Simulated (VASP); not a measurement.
Write the native input for VASP 6.6.1 that does the following.

| Item | Value |
| --- | --- |
| Task | single point |
| Functional | PBE |
| Potentials or basis | VASP PAW PBE potentials, release 64 (Y_sv, Tl_d, P) |
| Cutoff | 500 eV |
| k mesh | 3 × 3 × 3 |
| Occupations | gaussian, width 0.2 eV |
| Spin | no spin polarisation |
| Dipole correction | no |
| Further INCAR settings | ALGO = Normal; EDIFF = 1e-06; NBANDS = 43 |

The structure of YTl4P lies in POSCAR:

```
YTl4P
1.0
    6.3206491867      0.0000000000      0.0000000000
    0.0000000000      6.3206491867      0.0000000000
    0.0000000000      0.0000000000      6.3206491867
Y Tl P
1 4 1
Direct
    0.0000000000      0.0000000000      0.0000000000
    0.7324268925      0.7324268925      0.7324268925
    0.2675731075      0.2675731075      0.7324268925
    0.2675731075      0.7324268925      0.2675731075
    0.7324268925      0.2675731075      0.2675731075
    0.5000000000      0.5000000000      0.5000000000
```

The cell was generated, and may not be a known phase.

One way to write it, as run:

INCAR

```
PREC = Accurate
ENCUT = 500
EDIFF = 1E-6
ISMEAR = 0
SIGMA = 0.2
LREAL = F
LASPH = T
NELM = 120
ALGO = Normal
ISIF = 2
LWAVE = F
LCHARG = F
GGA = PE
NBANDS = 43
GGA_COMPAT = F
```

KPOINTS

```
regular mesh
0
Gamma
  3 3 3
```

Potentials or basis: VASP PAW PBE potentials, release 64 (Y_sv, Tl_d, P).

The run is started by

```console
$ cat potpaw_PBE.64/Y_sv/POTCAR potpaw_PBE.64/Tl_d/POTCAR potpaw_PBE.64/P/POTCAR > POTCAR
$ mpirun -np 1 vasp_std > vasp.out
```

It gave:

* Pressure: 0.4 GPa
* Largest force: 0.069 eV/Å
* Band gap on the k mesh: 0.18 eV (least direct gap 0.26 eV)

Caveat: spin-orbit coupling is left out, which moves the levels of the heavy elements; an odd mesh through Γ misses points on the zone boundary, where band edges can lie.

It took 100 s on 1 thread of Intel Xeon 8259CL, with other jobs on the host, peak memory 0.34 GiB.
